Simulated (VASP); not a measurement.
BaO:

```
Ba O
1.0
     0.00000    2.75000    2.75000
     2.75000    0.00000    2.75000
     2.75000    2.75000    0.00000
Ba O
1 1
Direct
  0.00000 0.00000 0.00000
  0.50000 0.50000 0.50000
```

Base run:

* Program: VASP 6.6.1
* Functional: r2SCAN
* Potentials or basis: VASP PAW PBE potentials, release 64 (Ba_sv, O)
* Cutoff: 660 eV
* k mesh: 8 × 8 × 8
* Occupations: fermi-dirac, width 0.05 eV
* Spin: no spin polarisation

Its results: band gap on the k mesh 2.23 eV; pressure 3.7 GPa.

Problem. After a change of settings the same cell gave: band gap on the k mesh 1.75 eV; pressure -1.0 GPa. Which change was it?
A. occupations from fermi-dirac, width 0.05 eV to gaussian, width 0.01 eV
B. functional from r2SCAN to LDA; potentials or basis from VASP PAW PBE potentials, release 64 (Ba_sv, O) to VASP PAW LDA potentials, release 64 (Ba_sv, O); cutoff from 660 eV to 600 eV
C. functional from r2SCAN to PBE; cutoff from 660 eV to 600 eV

Solution. B.

Caveats: spin-orbit coupling is left out, which moves the levels of the heavy elements; the cell stands under pressure (at least some runs); the PAW data sets were made with another functional, which shifts forces and pressure a little (at least some runs).

Wall times with 2 atoms in the input: LDA single point, 8.1 s; PBE single point, 16 s; r2SCAN single point (2 runs), 54 s to 2.3 min each. They ran on one MPI rank of various AMD EPYC and Intel Xeon processors. Launch command: `mpirun -np 1 vasp_std > vasp.out`. Each time covers all that its run computed. The hosts were shared, so the times are rough.
